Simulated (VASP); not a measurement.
Input of a VASP 6.6.1 run:

INCAR

```
ALGO = Normal
DIPOL = 0.5 0.5 0.632
EDIFF = 1E-6
ENCUT = 400
GGA = PS
GGA_COMPAT = F
IDIPOL = 3
ISIF = 2
ISMEAR = 0
IVDW = 13
LASPH = T
LCHARG = T
LDIPOL = T
LELF = T
LREAL = F
LVACPOTAV = T
LVHAR = T
LWAVE = F
NBANDS = 18
NELM = 120
NELMDL = -8
PREC = Accurate
SIGMA = 0.04
```

KPOINTS

```
k-points
0
Gamma
  12 12 1
```

POSCAR

```
TaSe2
1.0
    3.4345209457      0.0000000000      0.0000000000
   -1.7172604729      2.9743823888      0.0000000000
    0.0000000000      0.0000000000     25.1600000000
Se Ta
2 1
Direct
    0.3333333333      0.6666666667      0.5662111287
    0.3333333333      0.6666666667      0.6982230034
    0.6666666667      0.3333333333      0.6320714399
```

Potentials or basis: VASP PAW PBE potentials, release 64 (Se, Ta_pv).

Run with:

```bash
$ cat potpaw_PBE.64/Se/POTCAR potpaw_PBE.64/Ta_pv/POTCAR > POTCAR
$ mpirun -np 1 vasp_std > vasp.out
```

(1) Predict the largest force.

(2) What does it give for the dispersion energy per atom?

## Answers

(1) 0.083 eV/Å.

(2) -0.137 eV.

Caveat: the PAW data sets were made with another functional, which shifts forces and pressure a little.

Time and hardware: the PBEsol+D4 single point behind this (3 atoms in its input) took 1.7 min of wall time on one MPI rank of AMD EPYC 7R43 (Zen 3). The host was shared with other jobs, which can slow a run.
